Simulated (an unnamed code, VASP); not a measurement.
# Ni: VASP beside the unnamed code

The input INCAR:

```
  PREC = Accurate
  ENCUT = 520
  EDIFF = 1E-6
  ISMEAR = -1
  SIGMA = 0.05
  LREAL = False
  LASPH = True
  NELM = 150
  ALGO = Normal
  ISIF = 2
  LWAVE = False
  LCHARG = False
  ISPIN = 2
  MAGMOM = -0.533 -0.533
  LORBIT = 11
  LMAXMIX = 4
  GGA = B5
  ALDAX = 1.0
  AGGAX = 1.0
  AGGAC = 1.0
  ALDAC = 0.0
  NBANDS = 21
```

Contents of KPOINTS:

```
Automatic mesh
0
Gamma
  13 13 13
```

File POSCAR:

```
Ni
1.0
    0.0000000000      2.3952584634      2.3952584634
    2.3952584634      0.0000000000      2.3952584634
    2.3952584634      2.3952584634      0.0000000000
Ni
2
Direct
    0.0000000000      0.0000000000      0.0000000000
    0.5000000000      0.5000000000      0.5000000000
```

Input for the unnamed code:

```yaml
crystal:
  lattice:
    - [0.0, 2.3952584634, 2.3952584634]
    - [2.3952584634, 0.0, 2.3952584634]
    - [2.3952584634, 2.3952584634, 0.0]
  atoms:
    - { symbol: Ni, position: [0.0, 0.0, 0.0], spin: -0.533 }
    - { symbol: Ni, position: [0.5, 0.5, 0.5], spin: -0.533 }
hamiltonian:
  xc: blyp
  pseudopotentials:
    kind: paw
    paw:
      Ni: "pseudopotentials/Ni.paw"
basis:
  ecutwfc: 420
  fft_grid_basis: typed
kpoints:
  mp_grid: { grid: [13, 13, 13], shift: [0, 0, 0] }
magnetization:
  spin_polarized: true
scf:
  occupations: { method: fermi_dirac, width: 0.05 }
  lower_state_search: "off"
output:
  stress: true
```

Alike in both runs: task single point; functional BLYP; k mesh 13 × 13 × 13; occupations fermi-dirac, width 0.05 eV; collinear spin.

|  | VASP | unnamed code |
| --- | --- | --- |
| version | VASP 6.6.1 | unnamed code |
| potentials or method | VASP PAW PBE potentials, release 64 (Ni) | plane waves (420 eV) with PAW, scalar-relativistic |
| plane-wave cutoff (eV) | 520 | 420 |
| valence electrons in the cell | 20 | 36 |

VASP gave:

```
pressure (GPa)                                                : -3.6
net moment per atom (μB)                                      : 0.57
size of the moment on the site where the two differ most (μB) : 0.57
```

Question: Estimate the unnamed code's values.

Answer: Pressure (GPa): -3.6; net moment per atom (μB): 0.58; size of the moment on the site where the two differ most (μB): 0.60.

VASP's potentials were made for PBE, not for BLYP. Site moments also hang on the region over which each program counts them. With one functional, cell and mesh, what is left measures potentials, basis and numerics. VASP's potentials hold 20 valence electrons a cell and the unnamed code's 36, so a difference there can come from the potentials and not from the codes.

Cost of the runs:

- unnamed code: 4 s of wall time on 2 threads of an Arm Neoverse V2.

Each run was timed once on a host shared with other jobs, which can slow it. A time includes anything else that the run computed. The unnamed code was a development build.
